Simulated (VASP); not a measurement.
# Al2Ru (I4/mmm) in VASP: notebook

Al2Ru is run at these levels: PBEsol; tasks: single point.

All numbers are computed with VASP 6.6.1; they aren't measurements. Logs are shortened: lines on timing, memory, paths and dates and some standing lists are left out, and cuts for length are marked.

### Step 1. The cell of the first run

Symmetry: I4/mmm, No. 139, tetragonal system. The conventional cell has a = 3.060 Å, b = 3.060 Å, c = 8.240 Å, α = 90.00°, β = 90.00°, γ = 90.00°. Al (site symmetry 4mm) has 5 Ru at 2.54 to 2.80 Å and 9 Al at 2.62 to 3.06 Å within 3.3 Å. Within 3.3 Å of Ru (site symmetry 4/mmm) lie 10 Al at 2.54 to 2.80 Å and 4 Ru at 3.06 Å.

### Step 2. Single point, PBEsol (12.86 Å³/atom)

INCAR

```
SYSTEM = Al2Ru
PREC = Accurate
ENCUT = 520
EDIFF = 1E-7
ISMEAR = 0
SIGMA = 0.1
LREAL = .False.
LASPH = .True.
NELM = 60
ALGO = Fast
ISIF = 2
LWAVE = .False.
LCHARG = .True.
GGA = PS
LELF = .True.
LVHAR = .True.
NBANDS = 17
```

KPOINTS

```
regular mesh
0
Gamma
  18 18 18
  0 0 0
```

POSCAR

```
Al2Ru
1.0
   -1.5298785591      1.5298785591      4.1198672257
    1.5298785591     -1.5298785591      4.1198672257
    1.5298785591      1.5298785591     -4.1198672257
Al Ru
2 1
Direct
    0.6603456191      0.6603456191      0.0000000000
    0.3396543809      0.3396543809      0.0000000000
    0.0000000000      0.0000000000      0.0000000000
```

Potentials or basis: VASP PAW PBE potentials, release 64 (Al, Ru_pv).

Command:

```console
$ cat potpaw_PBE.64/Al/POTCAR potpaw_PBE.64/Ru_pv/POTCAR > POTCAR
$ mpirun -np 1 vasp_std > vasp.out
```

OUTCAR:

```text
SYSTEM = Al2Ru
   PREC = Accurate
   ENCUT = 520
   EDIFF = 1E-7
   ISMEAR = 0
   LREAL = .False.
   LASPH = .True.
   NELM = 60
   ISIF = 2
   GGA = PS

 ion  position               nearest neighbor table
   1  0.660  0.660  0.000-   3 2.54   3 2.54   3 2.54   3 2.54   2 2.62   2 2.62   2 2.62   2 2.62
                             2 2.64   3 2.80
   2  0.340  0.340  0.000-   3 2.54   3 2.54   3 2.54   3 2.54   1 2.62   1 2.62   1 2.62   1 2.62
                             1 2.64   3 2.80
   3  0.000  0.000  0.000-   1 2.54   2 2.54   1 2.54   2 2.54   1 2.54   2 2.54   2 2.54   1 2.54
                             1 2.80   2 2.80

  LATTYP: Found a body centered tetragonal cell.
 ALAT       =     3.0597571182
 C/A-ratio  =     2.6929374238

  Lattice vectors:

 A1 = (  -1.5298785591,   1.5298785591,   4.1198672257)
 A2 = (   1.5298785591,  -1.5298785591,   4.1198672257)
 A3 = (   1.5298785591,   1.5298785591,  -4.1198672257)

Analysis of symmetry for initial positions (statically):
=====================================================================
 Subroutine PRICEL returns:
 Original cell was already a primitive cell.

 Routine SETGRP: Setting up the symmetry group for a
 body centered tetragonal supercell.

 Subroutine GETGRP returns: Found 16 space group operations
 (whereof 16 operations were pure point group operations)
 out of a pool of 16 trial point group operations.

The static configuration has the point symmetry D_4h.

Analysis of symmetry for dynamics (positions and initial velocities):
=====================================================================
 Subroutine PRICEL returns:
 Original cell was already a primitive cell.

 Routine SETGRP: Setting up the symmetry group for a
 body centered tetragonal supercell.

 Subroutine GETGRP returns: Found 16 space group operations
 (whereof 16 operations were pure point group operations)
 out of a pool of 16 trial point group operations.

The dynamic configuration has the point symmetry D_4h.

 Subroutine INISYM returns: Found 16 space group operations
 (whereof 16 operations are pure point group operations),
 and found     1 'primitive' translations

----------------------------------------------------------------------------------------

                                     Primitive cell

  volume of cell :      38.5707

  direct lattice vectors                    reciprocal lattice vectors
    -1.529878559  1.529878559  4.119867226     0.000000000  0.326823327  0.121363134
     1.529878559 -1.529878559  4.119867226     0.326823327  0.000000000  0.121363134
     1.529878559  1.529878559 -4.119867226     0.326823327  0.326823327  0.000000000

  length of vectors
     4.653424843  4.653424843  4.653424843     0.348629455  0.348629455  0.462197981

  position of ions in fractional coordinates (direct lattice)
     0.660345619  0.660345619  0.000000000
     0.339654381  0.339654381  0.000000000
     0.000000000  0.000000000  0.000000000

  ion indices of the primitive-cell ions
   primitive index   ion index
                 1           1
                 2           2
                 3           3

----------------------------------------------------------------------------------------

 KPOINTS: regular mesh

Automatic generation of k-mesh.
 Grid dimensions read from file:
 generate k-points for:   18   18   18

 Generating k-lattice:

  Cartesian coordinates                     Fractional coordinates (reciprocal lattice)
     0.000000000  0.018156851  0.006742396     0.055555556  0.000000000 -0.000000000
     0.018156851  0.000000000  0.006742396     0.000000000  0.055555556 -0.000000000
     0.018156851  0.018156851  0.000000000     0.000000000  0.000000000  0.055555556

  Length of vectors
     0.019368303  0.019368303  0.025677666

  Shift w.r.t. Gamma in fractional coordinates (k-lattice)
     0.000000000  0.000000000  0.000000000

 Subroutine IBZKPT returns following result:
 ===========================================

 Found    480 irreducible k-points:

 Following reciprocal coordinates:
            Coordinates               Weight
  0.000000  0.000000  0.000000      1.000000
  0.055556  0.000000 -0.000000      8.000000
  0.111111  0.000000 -0.000000      8.000000
  0.166667  0.000000 -0.000000      8.000000
  0.222222  0.000000 -0.000000      8.000000
  0.277778  0.000000 -0.000000      8.000000
[... 16 lines left out ...]
 -0.277778  0.055556  0.000000     16.000000
 -0.222222  0.055556  0.000000     16.000000
 [... further k-points ...]
   k-points           NKPTS =    480   k-points in BZ     NKDIM =    480   number of bands    NBANDS=     17
   number of dos      NEDOS =    301   number of ions     NIONS =      3
   total plane-waves  NPLWV =  46656
   dimension x,y,z NGX =    36 NGY =   36 NGZ =   36
   dimension x,y,z NGXF=    72 NGYF=   72 NGZF=   72
   ions per type =               2   1
   NGX,Y,Z   is equivalent  to a cutoff of  12.86, 12.86, 12.86 a.u.
   NGXF,Y,Z  is equivalent  to a cutoff of  25.72, 25.72, 25.72 a.u.
 SYSTEM =  Al2Ru
   PREC   = accura    normal or accurate (medium, high low for compatibility)
   ISTART =      0    job   : 0-new  1-cont  2-samecut
   ICHARG =      2    charge: 1-file 2-atom 10-const
   ISPIN  =      1    spin polarized calculation?
   LNONCOLLINEAR =      F non collinear calculations
   LSORBIT =      F    spin-orbit coupling
   LASPH  =      T    aspherical Exc in radial PAW
   ENCUT  =  520.0 eV  38.22 Ry    6.18 a.u.   8.65  8.65  8.65*2*pi/ulx,y,z
   NELM   =     60;   NELMIN=  2; NELMDL= -5     # of ELM steps
   EDIFF  = 0.1E-06   stopping-criterion for ELM
   LREAL  =      F    real-space projection
   EDIFFG = 0.1E-05   stopping-criterion for IOM
   NSW    =      0    number of steps for IOM
   IBRION =     -1    ionic relax: 0-MD 1-quasi-New 2-CG
   NFREE  =      0    steps in history (QN), initial steepest desc. (CG)
   ISIF   =      2    stress and relaxation
   ISYM   =      2    0-nonsym 1-usesym 2-fastsym
   POTIM  = 0.5000    time-step for ionic-motion
   TEBEG  =    0.0;   TEEND  =   0.0 temperature during run
   PSTRESS=    0.0 pullay stress
   NELECT =      20.0000    total number of electrons
   NUPDOWN=      -1.0000    fix difference up-down
   EMIN   =  10.00;   EMAX   =-10.00  energy-range for DOS
   EFERMI =   0.00;   METHOD = LEGACY
   ISMEAR =     0;   SIGMA  =   0.10  broadening in eV -4-tet -1-fermi 0-gaus
   EFERMI_NEDOS =   21; number of points for ismear=-14 and -15
   IALGO  =     68    algorithm
   IMIX   =      4    mixing-type and parameters
     AMIX     =   0.40;   BMIX     =  1.00
     AMIX_MAG =   1.60;   BMIX_MAG =  1.00
  volume/ion in A,a.u.               =      12.86        86.76
  Fermi-wavevector in a.u.,A,eV,Ry     =   1.315222  2.485410 23.535485  1.729809
  Thomas-Fermi vector in A             =   2.445420
   LORBIT       =      0    0 simple, 1 ext, 2 COOP (PROOUT), +10 PAW based schemes
   GGA     = PS    functional components
   LHFCALC =     F    Hartree Fock is set to
   AEXX    =    0.0000 exact exchange contribution
   IVDW    =     0    specifies the selected vdW correction
   LEPSILON=     F    determine dielectric tensor
   LRPA    =     F    only Hartree local field effects (RPA)
 non-spin polarized calculation
 RMM-DIIS sequential band-by-band and
 Gauss-broadening in eV      SIGMA  =   0.10
  energy-cutoff  :      520.00
  volume of cell :       38.57
 maximum number of plane-waves:      1055
   NGX = 17   NGY = 17   NGZ = 17

 number of electron      20.0000001 magnetization

 Free energy of the ion-electron system (eV)
  ---------------------------------------------------
  ext. energy  EPLUGINS =         0.00000000
  ---------------------------------------------------
  free energy    TOTEN  =       -20.23549376 eV

  energy without entropy =      -20.23443427  energy(sigma->0) =      -20.23496402

 E-fermi :  11.4120     XC(G=0): -12.3268

 val. band max:       11.3924856909   @ k =  -0.2778   0.2222   0.0000
 cond. band min:      11.4221557374   @ k =  -0.2778   0.2778   0.0000
 fundamental gap:      0.0296700464
 Fermi energy:        11.4119617927

 k-point     1 :       0.0000    0.0000    0.0000
  band No.  band energies     occupation
      1     -31.2292      2.00000
      2     -31.2292      2.00000
      3     -31.1658      2.00000
      4       0.0420      2.00000
      5       5.6347      2.00000
      6       7.2562      2.00000
[... 9 lines left out ...]
     16      17.9545      0.00000
     17      19.6232      0.00000

 k-point     2 :       0.0556    0.0000   -0.0000
  band No.  band energies     occupation
      1     -31.2344      2.00000
      2     -31.2288      2.00000
      3     -31.1653      2.00000
      4       0.1029      2.00000
      5       5.6654      2.00000
      6       7.2795      2.00000
[... 9 lines left out ...]
     16      18.2433      0.00000
     17      20.1247      0.00000

 k-point     3 :       0.1111    0.0000   -0.0000
  band No.  band energies     occupation
      1     -31.2491      2.00000
      2     -31.2275      2.00000
      3     -31.1639      2.00000
      4       0.2843      2.00000
      5       5.7523      2.00000
      6       7.3430      2.00000
[... 9 lines left out ...]
     16      18.7750      0.00000
     17      21.1845      0.00000

 k-point     4 :       0.1667    0.0000   -0.0000
  band No.  band energies     occupation
      1     -31.2717      2.00000
      2     -31.2255      2.00000
      3     -31.1617      2.00000
      4       0.5821      2.00000
      5       5.8777      2.00000
      6       7.4147      2.00000
[... 9 lines left out ...]
     16      19.4841      0.00000
     17      22.3460      0.00000
[... 343 lines left out ...]
      1     -31.3552      2.00000
      2     -31.2231      2.00000
      3     -31.1529      2.00000
      4       2.0737      2.00000
      5       6.0223      2.00000
      6       6.9924      2.00000
[... 9 lines left out ...]
     16      21.1478      0.00000
     17      21.6303      0.00000

 k-point    23 :      -0.2778    0.0556    0.0000
  band No.  band energies     occupation
      1     -31.3279      2.00000
      2     -31.2256      2.00000
      3     -31.1556      2.00000
      4       1.4878      2.00000
      5       6.2256      2.00000
      6       7.0934      2.00000
[... 9 lines left out ...]
     16      20.5831      0.00000
     17      22.0513      0.00000

 k-point    24 :      -0.2222    0.0556    0.0000
  band No.  band energies     occupation
      1     -31.2987      2.00000
      2     -31.2282      2.00000
      3     -31.1584      2.00000
      4       0.9919      2.00000
      5       6.1692      2.00000
      6       7.3708      2.00000
[... 9 lines left out ...]
     16      19.9714      0.00000
     17      22.6735      0.00000

 [... further k-points ...]
[... 5 lines left out ...]
  --------------------------------------------------------------------------------------
  -------------------------------------------------------------------------------------
  Total        3.0698768      3.0698768      3.0886249      0.0000000      0.0000000      0.0000000
  in kB      127.5188527    127.5188527    128.2976251      0.0000000      0.0000000      0.0000000
  external PRESSURE =     127.7784435 kB  Pullay stress =       0.0000000 kB

 VOLUME and BASIS-vectors are now :
 -----------------------------------------------------------------------------
  energy-cutoff  :      520.00
  volume of cell :       38.57
      direct lattice vectors                 reciprocal lattice vectors
    -1.529878559  1.529878559  4.119867226     0.000000000  0.326823327  0.121363134
     1.529878559 -1.529878559  4.119867226     0.326823327  0.000000000  0.121363134
     1.529878559  1.529878559 -4.119867226     0.326823327  0.326823327  0.000000000

 POSITION                                       TOTAL-FORCE (eV/Angst)
 -----------------------------------------------------------------------------------
      0.00000      0.00000      5.44107        -0.000000     -0.000000     -0.001128
      0.00000      0.00000      2.79866         0.000000      0.000000      0.001128
      0.00000      0.00000      0.00000         0.000000      0.000000      0.000000
 -----------------------------------------------------------------------------------
    total drift:                               -0.000000      0.000000      0.000000

  FREE ENERGIE OF THE ION-ELECTRON SYSTEM (eV)
  ---------------------------------------------------
  free  energy   TOTEN  =       -20.2354937633 eV

  energy  without entropy=      -20.2344342728  energy(sigma->0) =      -20.23496402
```

Wall time 3.8 min (1 thread of Intel Xeon 6975P-C (Granite Rapids), shared host); peak memory 0.45 GiB.

What came out:

```yaml
Free_energy: -20.2355 eV
Pressure: 12.8 GPa
Band_gap_on_the_k_mesh: zero (bands 10 and 11 overlap by 0.17 eV)
```

Stress tensor (GPa, compression positive):
```
12.75  0.00  0.00
 0.00 12.75  0.00
 0.00  0.00 12.83
```

Caveat: the cell stands under pressure; the PAW data sets were made with another functional, which shifts forces and pressure a little.

### Step 3. Single point, PBEsol (13.27 Å³/atom)

This run uses another cell than the first one, of 13.27 Å³/atom.

INCAR

```
SYSTEM = Al2Ru
PREC = Accurate ; ENCUT = 520
EDIFF = 1E-7 ; ISMEAR = 0
SIGMA = 0.1 ; LREAL = .FALSE.
LASPH = .TRUE. ; NELM = 60
ALGO = Fast ; ISIF = 2
LWAVE = .FALSE. ; LCHARG = .TRUE.
GGA = PS ; LELF = .TRUE.
LVHAR = .TRUE. ; NBANDS = 17
```

KPOINTS

```
Automatic mesh
0
G
  18 18 18
  0 0 0
```

POSCAR

```
Al2Ru
1.0
   -1.5457278465      1.5457278465      4.1646159216
    1.5457278465     -1.5457278465      4.1646159216
    1.5457278465      1.5457278465     -4.1646159216
Al Ru
2 1
Direct
    0.6597558456      0.6597558456      0.0000000000
    0.3402441544      0.3402441544      0.0000000000
    0.0000000000      0.0000000000      0.0000000000
```

Potentials or basis: VASP PAW PBE potentials, release 64 (Al, Ru_pv).

Command:

```console
$ cat potpaw_PBE.64/Al/POTCAR potpaw_PBE.64/Ru_pv/POTCAR > POTCAR
$ mpirun -np 1 vasp_std > vasp.out
```

It took 3.6 min on 1 thread of Intel Xeon 6975P-C (Granite Rapids), shared host; peak memory 0.46 GiB.

Results (log left out):

```yaml
Free_energy: -20.3068 eV
Pressure: 5.9 GPa
Band_gap_on_the_k_mesh: zero (bands 10 and 11 overlap by 0.18 eV)
```

Stress tensor (GPa, compression positive):
```
5.87 0.00 0.00
0.00 5.87 0.00
0.00 0.00 5.97
```

Levels at points of the mesh, in eV from the Fermi level:
```tsv
k point	band 7	band 8	band 9	band 10	band 11	band 12	band 13	band 14
(0.00, 0.00, 0.00)	-2.08	-2.08	-1.94	-0.99	2.55	4.58	6.24	6.24
(0.50, 0.00, 0.00)	-3.06	-2.80	-2.65	-1.49	0.62	3.22	5.20	7.07
(0.50, 0.50, 0.00)	-3.55	-3.22	-1.27	-0.34	0.30	1.94	2.07	4.83
(0.50, 0.50, 0.50)	-2.75	-1.61	-1.61	-0.96	3.19	3.19	6.30	6.70
```

Caveat: the cell stands under pressure; the PAW data sets were made with another functional, which shifts forces and pressure a little.

The gap in the log of VASP goes by the Fermi energy; the results here count the filled bands.